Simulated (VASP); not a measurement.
**Si12CN16 (a cell with a defect): relaxation of the atoms with PBE**

The system is Si12CN16 (a cell with a defect).

```
Si N C
1.0
     7.66339    0.00000    0.00000
    -3.83169    6.63669    0.00000
     0.00000    0.00000    5.85228
Si N C
12 16 1
Direct
  0.23110 0.82499 0.37500
  0.40611 0.23110 0.12500
  0.82499 0.59389 0.12500
  0.17501 0.40611 0.37500
  0.59389 0.76890 0.37500
  0.76890 0.17501 0.12500
  0.23110 0.82499 0.87500
  0.40611 0.23110 0.62500
  0.82499 0.59389 0.62500
  0.17501 0.40611 0.87500
  0.59389 0.76890 0.87500
  0.76890 0.17501 0.62500
  0.33333 0.66667 0.37500
  0.66667 0.33333 0.12500
  0.96918 0.67000 0.37500
  0.29918 0.96918 0.12500
  0.67000 0.70082 0.12500
  0.33000 0.29918 0.37500
  0.03082 0.33000 0.12500
  0.70082 0.03082 0.37500
  0.33333 0.66667 0.87500
  0.66667 0.33333 0.62500
  0.96918 0.67000 0.87500
  0.29918 0.96918 0.62500
  0.67000 0.70082 0.62500
  0.33000 0.29918 0.87500
  0.03082 0.33000 0.62500
  0.70082 0.03082 0.87500
  0.00000 0.00000 0.00000
```

```json
{
 "Program": "VASP 6.6.1",
 "Task": "relaxation of the atoms",
 "Functional": "PBE",
 "Potentials or basis": "VASP PAW PBE potentials, release 64 (Si, N, C)",
 "Cutoff": "520 eV",
 "k mesh": "1 × 1 × 1, shifted",
 "Occupations": "fermi-dirac, width 0.01 eV",
 "Spin": "no spin polarisation",
 "Dipole correction": "no",
 "Further INCAR settings": "LREAL = Auto; ALGO = Normal; EDIFF = 1e-07; IBRION = 2; EDIFFG = -0.02; NSW = 90"
}
```

* Energy gained by relaxing: 3.1 meV/atom
* Ionic steps: 12
* Pressure after relaxing: 0.5 GPa
* Largest force after relaxing: 0.011 eV/Å
* Band gap on the k mesh: 0.16 eV

Forces on the atoms (eV/Å):
```
Si   0.001  0.000  0.002
Si  -0.005  0.007 -0.008
Si   0.008  0.001 -0.008
Si   0.000  0.001  0.002
Si  -0.001 -0.001  0.002
Si  -0.003 -0.007 -0.008
Si   0.003  0.007  0.008
Si   0.001  0.001 -0.002
Si   0.000 -0.001 -0.002
Si  -0.008 -0.001  0.008
Si   0.005 -0.007  0.008
Si  -0.001  0.000 -0.002
N    0.000  0.000 -0.001
N    0.000  0.000 -0.002
N    0.002 -0.001  0.005
N    0.000  0.001  0.003
N    0.001 -0.001  0.003
N    0.000  0.002  0.005
N   -0.001  0.000  0.003
N   -0.002 -0.001  0.005
N    0.000  0.000  0.002
N    0.000  0.000  0.001
N    0.001  0.000 -0.003
N    0.002  0.001 -0.005
N    0.000 -0.002 -0.005
N   -0.001  0.001 -0.003
N   -0.002  0.001 -0.005
N    0.000 -0.001 -0.003
C    0.000  0.000  0.000
```

Stress tensor (GPa, compression positive):
```
0.66 0.00 0.00
0.00 0.66 0.00
0.00 0.00 0.19
```

The path:
```
step  energy change (eV)  largest force (eV/Å)  pressure (GPa)
   1              0.0000                0.5090            0.81
   2             -0.0188                0.6897            0.74
   3             -0.0517                0.2303            0.74
   4             -0.0806                0.1513            0.65
   5             -0.0829                0.1430            0.62
   6             -0.0851                0.1603            0.58
   7             -0.0872                0.0695            0.59
   8             -0.0889                0.0523            0.57
   9             -0.0894                0.0495            0.55
  10             -0.0904                0.0347            0.53
  11             -0.0907                0.0431            0.52
  12             -0.0912                0.0113            0.50
```

Final structure:
```
CELL_PARAMETERS angstrom
7.66339 0.00000 0.00000
-3.83169 6.63669 0.00000
0.00000 0.00000 5.85228
ATOMIC_POSITIONS crystal
Si 0.23149 0.82519 0.37394
Si 0.40620 0.23231 0.12840
Si 0.82611 0.59380 0.12840
Si 0.17481 0.40631 0.37394
Si 0.59369 0.76851 0.37394
Si 0.76769 0.17389 0.12840
Si 0.23231 0.82611 0.87160
Si 0.40631 0.23149 0.62606
Si 0.82519 0.59369 0.62606
Si 0.17389 0.40620 0.87160
Si 0.59380 0.76769 0.87160
Si 0.76851 0.17481 0.62606
N 0.33333 0.66667 0.37176
N 0.66667 0.33333 0.12890
N 0.97018 0.66746 0.37756
N 0.30339 0.96964 0.12209
N 0.66625 0.69661 0.12209
N 0.33254 0.30271 0.37756
N 0.03036 0.33375 0.12209
N 0.69729 0.02982 0.37756
N 0.33333 0.66667 0.87110
N 0.66667 0.33333 0.62824
N 0.96964 0.66625 0.87791
N 0.30271 0.97018 0.62244
N 0.66746 0.69729 0.62244
N 0.33375 0.30339 0.87791
N 0.02982 0.33254 0.62244
N 0.69661 0.03036 0.87791
C 0.00000 0.00000 0.00000
```

Levels at points of the mesh, in eV from the valence-band top:
```tsv
k point	band 62	band 63	band 64	band 65	band 66	band 67	band 68	band 69	band 70	band 71
(0.25, 0.25, 0.25)	-3.33	-3.08	-2.98	-2.78	0.00	0.16	0.27	2.57	2.86	3.06
```

Wall time 13 min on 1 thread of Intel(R) Xeon(R) Platinum 8375C CPU @ 2.90GHz (Ice Lake), with other jobs on the host, peak memory 0.46 GiB.

Caveat: semilocal functionals underestimate gaps, and a narrow one can read as zero.
